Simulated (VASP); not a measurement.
# HfO2 (Fm-3m) in VASP: a series of runs, part 2 of 2

VASP 6.6.1. The steps go on from the part before.

### 4 Elastic constants, PBE

This run uses another cell than the first one, of 10.75 Å³/atom.

INCAR

```
  PREC = Accurate
  ENCUT = 600
  EDIFF = 1E-8
  ISMEAR = 0
  SIGMA = 0.01
  LREAL = F
  LASPH = T
  NELM = 60
  ALGO = Normal
  ISIF = 3
  LWAVE = F
  LCHARG = F
  GGA = PE
  NBANDS = 18
  IBRION = 6
  NFREE = 2
  POTIM = 0.015
  NSW = 1
```

KPOINTS

```
regular mesh
0
Gamma
  8 8 8
```

POSCAR

```
HfO2
1.0
    0.0000000000      2.5260549932      2.5260549932
    2.5260549932      0.0000000000      2.5260549932
    2.5260549932      2.5260549932      0.0000000000
Hf O
1 2
Direct
    0.0000000000      0.0000000000      0.0000000000
    0.2500000000      0.2500000000      0.2500000000
    0.7500000000      0.7500000000      0.7500000000
```

Potentials or basis: VASP PAW PBE potentials, release 64 (Hf_pv, O).

Command:

```bash
> cat potpaw_PBE.64/Hf_pv/POTCAR potpaw_PBE.64/O/POTCAR > POTCAR
> mpirun -np 1 vasp_std > vasp.out
```

OUTCAR:

```text
PREC = Accurate
   ENCUT = 600
   EDIFF = 1E-8
   ISMEAR = 0
   LREAL = F
   LASPH = T
   NELM = 60
   ISIF = 3
   GGA = PE
   IBRION = 6
   NFREE = 2
   POTIM = 0.015
   NSW = 1

 ion  position               nearest neighbor table
   1  0.000  0.000  0.000-   3 2.19   3 2.19   3 2.19   2 2.19   3 2.19   2 2.19   2 2.19   2 2.19

   2  0.250  0.250  0.250-   1 2.19   1 2.19   1 2.19   1 2.19
   3  0.750  0.750  0.750-   1 2.19   1 2.19   1 2.19   1 2.19

  LATTYP: Found a face centered cubic cell.
 ALAT       =     5.0521099864

  Lattice vectors:

 A1 = (   0.0000000000,   2.5260549932,   2.5260549932)
 A2 = (   2.5260549932,   0.0000000000,   2.5260549932)
 A3 = (   2.5260549932,   2.5260549932,   0.0000000000)

Analysis of symmetry for initial positions (statically):
=====================================================================
 Subroutine PRICEL returns:
 Original cell was already a primitive cell.

 Routine SETGRP: Setting up the symmetry group for a
 face centered cubic supercell.

 Subroutine GETGRP returns: Found 48 space group operations
 (whereof 48 operations were pure point group operations)
 out of a pool of 48 trial point group operations.

The static configuration has the point symmetry O_h .

Analysis of symmetry for dynamics (positions and initial velocities):
=====================================================================
 Subroutine PRICEL returns:
 Original cell was already a primitive cell.

 Routine SETGRP: Setting up the symmetry group for a
 face centered cubic supercell.

 Subroutine GETGRP returns: Found 48 space group operations
 (whereof 48 operations were pure point group operations)
 out of a pool of 48 trial point group operations.

The dynamic configuration has the point symmetry O_h .

 Subroutine INISYM returns: Found 48 space group operations
 (whereof 48 operations are pure point group operations),
 and found     1 'primitive' translations

----------------------------------------------------------------------------------------

                                     Primitive cell

  volume of cell :      32.2373

  direct lattice vectors                    reciprocal lattice vectors
     0.000000000  2.526054993  2.526054993    -0.197937100  0.197937100  0.197937100
     2.526054993  0.000000000  2.526054993     0.197937100 -0.197937100  0.197937100
     2.526054993  2.526054993  0.000000000     0.197937100  0.197937100 -0.197937100

  length of vectors
     3.572381231  3.572381231  3.572381231     0.342837114  0.342837114  0.342837114

[... 242 lines left out ...]

--------------------------------------- Ionic step       15  -------------------------------------------

 number of electron      21.9999998 magnetization

------------------------ aborting loop because EDIFF is reached ----------------------------------------
[... 69 lines left out ...]
--------------------------------------- Ionic step       17  -------------------------------------------

 number of electron      21.9999999 magnetization

 Free energy of the ion-electron system (eV)
  ---------------------------------------------------
  ext. energy  EPLUGINS =         0.00000000
  ---------------------------------------------------
  free energy    TOTEN  =       -30.24820485 eV

  energy without entropy =      -30.24820485  energy(sigma->0) =      -30.24820485

 E-fermi :   4.4603     XC(G=0): -11.8950

 val. band max:        4.3686946073   @ k =   0.0000   0.5000   0.5000
 cond. band min:       8.1998770532   @ k =   0.0000   0.5000   0.5000
 fundamental gap:      3.8311824459
 Fermi energy:         4.4602516981

 k-point     1 :       0.0000    0.0000    0.0000
  band No.  band energies     occupation
      1     -25.2704      2.00000
      2     -25.2684      2.00000
      3     -25.2663      2.00000
      4     -14.4297      2.00000
      5     -11.3441      2.00000
      6      -1.0565      2.00000
[... 481 lines left out ...]
      5     -12.2436      2.00000
      6      -0.4943      2.00000
[... 10 lines left out ...]
     17      15.4141      0.00000
     18      17.5782      0.00000

 [... further k-points ...]

------------------------ aborting loop because EDIFF is reached ----------------------------------------

  FORCE on cell =-STRESS in cart. coord.  units (eV):
  Direction    XX          YY          ZZ          XY          YZ          ZX
  --------------------------------------------------------------------------------------
  -------------------------------------------------------------------------------------
  Total        0.5826768      0.5782402      0.5782402      0.0000000      0.1129022      0.0000000
  in kB       28.9587557     28.7382593     28.7382593      0.0000000      5.6111861      0.0000000
  external PRESSURE =      28.8117581 kB  Pullay stress =       0.0000000 kB
[... 18 lines left out ...]
  FREE ENERGIE OF THE ION-ELECTRON SYSTEM (eV)
  ---------------------------------------------------
  free  energy   TOTEN  =       -30.2482048543 eV

  energy  without entropy=      -30.2482048543  energy(sigma->0) =      -30.24820485

 INTERNAL STRAIN TENSORS FROM STRAINED CELLS
 ============================================

 INTERNAL STRAIN TENSOR FOR ION    1 for displacements in x,y,z  (eV/Angst):
          X           Y           Z          XY          YZ          ZX
  --------------------------------------------------------------------------------
  x     0.00000    -0.00000     0.00000     0.00000    -0.00000     0.00000
  y     0.00000     0.00000    -0.00000     0.00000     0.00000    -0.00000
  z    -0.00000    -0.00000     0.00000     0.00000    -0.00000    -0.00000

 INTERNAL STRAIN TENSORS FROM DISPLACED ATOMS
 ============================================

 INTERNAL STRAIN TENSOR FOR ION    1 for displacements in x,y,z  (eV/Angst):
          X           Y           Z          XY          YZ          ZX
  --------------------------------------------------------------------------------
  x     0.00000     0.00000     0.00000     0.00000     0.00000     0.00000
  y     0.00000     0.00000     0.00000     0.00000     0.00000     0.00000
  z     0.00000     0.00000     0.00000     0.00000     0.00000     0.00000

 INTERNAL STRAIN TENSOR FOR ION    3 for displacements in x,y,z  (eV/Angst):
          X           Y           Z          XY          YZ          ZX
  --------------------------------------------------------------------------------
  x    -0.00000    -0.00000    -0.00000     0.00000     7.53168     0.00000
  y     0.00000     0.00000     0.00000     0.00000     0.00000     7.53168
  z     0.00000     0.00000     0.00000     7.53168     0.00000     0.00000

 Eigenvectors and eigenvalues of the dynamical matrix
 ----------------------------------------------------

   1 f  =   17.465278 THz   109.737577 2PiTHz  582.578959 cm-1    72.230553 meV
             X         Y         Z           dx          dy          dz
      0.000000  0.000000  0.000000    -0.000000   -0.000000   -0.000000
      1.263027  1.263027  1.263027    -0.706188   -0.036027    0.000000
      3.789082  3.789082  3.789082     0.706188    0.036027    0.000000
[... 43 lines left out ...]
   9 f/i=    0.005133 THz     0.032254 2PiTHz    0.171231 cm-1     0.021230 meV
             X         Y         Z           dx          dy          dz
      0.000000  0.000000  0.000000     0.484122    0.782985   -0.003924
      1.263027  1.263027  1.263027     0.145238    0.234898   -0.001177
      3.789082  3.789082  3.789082     0.145238    0.234898   -0.001177

--------------------------------------------------------------------------------------------------------

 ELASTIC MODULI CONTR FROM IONIC RELAXATION (kBar)
 Direction    XX          YY          ZZ          XY          YZ          ZX
 --------------------------------------------------------------------------------
 XX          -0.0000     -0.0000     -0.0000     -0.0000      0.0000     -0.0000
 YY          -0.0000     -0.0000     -0.0000     -0.0000      0.0000     -0.0000
 ZZ          -0.0000     -0.0000     -0.0000     -0.0000      0.0000     -0.0000
 XY          -0.0000     -0.0000     -0.0000   -282.3559     -0.0000     -0.0000
 YZ           0.0000      0.0000      0.0000     -0.0000   -282.3559      0.0000
 ZX          -0.0000     -0.0000     -0.0000     -0.0000      0.0000   -282.3559
 --------------------------------------------------------------------------------

 TOTAL ELASTIC MODULI (kBar)
 Direction    XX          YY          ZZ          XY          YZ          ZX
 --------------------------------------------------------------------------------
 XX        5773.0142   1028.4853   1028.4853     -0.0000     -0.0000     -0.0000
 YY        1028.4853   5773.0142   1028.4853     -0.0000      0.0000     -0.0000
 ZZ        1028.4853   1028.4853   5773.0142     -0.0000      0.0000     -0.0000
 XY          -0.0000     -0.0000     -0.0000    699.8041     -0.0000     -0.0000
 YZ          -0.0000      0.0000      0.0000     -0.0000    699.8041      0.0000
 ZX          -0.0000     -0.0000     -0.0000     -0.0000      0.0000    699.8041
 --------------------------------------------------------------------------------
```

OSZICAR:

```text
N       E                     dE             d eps       ncg     rms          rms(c)
DAV:   1     0.101445020253E+03    0.10145E+03   -0.13600E+04  1044   0.135E+03
DAV:   2    -0.315932021875E+02   -0.13304E+03   -0.12798E+03  1342   0.310E+02
DAV:   3    -0.359798279159E+02   -0.43866E+01   -0.43720E+01  1222   0.491E+01
DAV:   4    -0.360038061043E+02   -0.23978E-01   -0.23973E-01  1284   0.407E+00
[... 231 lines left out ...]
DAV:   4    -0.302482083425E+02   -0.32318E-04   -0.33327E-04  3800   0.126E-01    0.512E-02
DAV:   5    -0.302482057179E+02    0.26246E-05   -0.55147E-06  4072   0.211E-02    0.177E-02
DAV:   6    -0.302482048382E+02    0.87971E-06   -0.34307E-06  3744   0.163E-02    0.695E-03
DAV:   7    -0.302482048509E+02   -0.12737E-07   -0.45012E-07  3750   0.500E-03    0.151E-03
DAV:   8    -0.302482048543E+02   -0.33410E-08   -0.14832E-08  3078   0.114E-03
  17 F= -.30248205E+02 E0= -.30248205E+02  d E =-.103071E-40
```

stdout:

```text
POSCAR found type information on POSCAR HfO
 POSCAR found :  2 types and       3 ions
 scaLAPACK will be used
 LDA part: xc-table for (Slater+PW92), standard interpolation
 POSCAR, INCAR and KPOINTS ok, starting setup
 FFT: planning ... GRIDC
 FFT: planning ... GRID_SOFT
 FFT: planning ... GRID
 WAVECAR not read
 entering main loop
 Found     2 degrees of freedom:
 Adding 6 more for cell shape distortion
 Finite differences POTIM= 0.01500 DOF=   8
 bond charge predicted
 Finite differences progress:
 bond charge predicted
 Finite differences progress:
 bond charge predicted
 Finite differences progress:
 bond charge predicted
 Finite differences progress:
 bond charge predicted
 Finite differences progress:
 bond charge predicted
 Finite differences progress:
 bond charge predicted
 Finite differences progress:
 bond charge predicted
 Finite differences progress:
 bond charge predicted
 Finite differences progress:
 bond charge predicted
 Finite differences progress:
 bond charge predicted
 Finite differences progress:
 bond charge predicted
 Finite differences progress:
 bond charge predicted
 Finite differences progress:
 bond charge predicted
 Finite differences progress:
 bond charge predicted
 Finite differences progress:
 bond charge predicted
 Finite differences progress:
```

Wall time 24 min (1 thread of Intel Xeon 8259CL, shared host); peak memory 0.35 GiB.

Results:

```
Elastic constants C11, C12, C44                         : 580, 106, 70 GPa
Voigt bulk modulus                                      : 264 GPa
Highest phonon frequency at Γ, LO-TO splitting left out : 583 cm⁻¹
```

Phonon frequencies in cm⁻¹ (negative: imaginary):
```csv
q point,frequencies
"(0.000, 0.000, 0.000)",0 0 0 237 237 237 583 583 583
```

Elastic tensor in Voigt notation (GPa, in the Cartesian axes of the cell as first typed):
```
580 106 106   0   0   0
106 580 106   0   0   0
106 106 580   0   0   0
  0   0   0  70   0   0
  0   0   0   0  70   0
  0   0   0   0   0  70
```

Clamped-ion elastic tensor (GPa):
```
580 106 106   0   0   0
106 580 106   0   0   0
106 106 580   0   0   0
  0   0   0  98   0   0
  0   0   0   0  98   0
  0   0   0   0   0  98
```

On the elastic constants: the cell is under a pressure of 2.9 GPa, the mean of the first three numbers on the first "in kB" line of OUTCAR. That line isn't among those quoted here. With IBRION = 6, VASP's tables follow a convention in which the nine constants of the upper-left block (C11, C12, …, C33) lack the cell's pressure, while stability, moduli and sound speeds follow from the slopes of stress against strain, which include it. So 2.9 GPa was added to those nine, and the others, such as C44, are unchanged. That makes C11 580 GPa in place of 577, and the Voigt bulk modulus 264 GPa in place of 261. The table in the OUTCAR excerpt is as VASP printed it.

Caveat: the cell is under stress, which shifts elastic constants; spin-orbit coupling is left out, which moves the levels of the heavy elements.
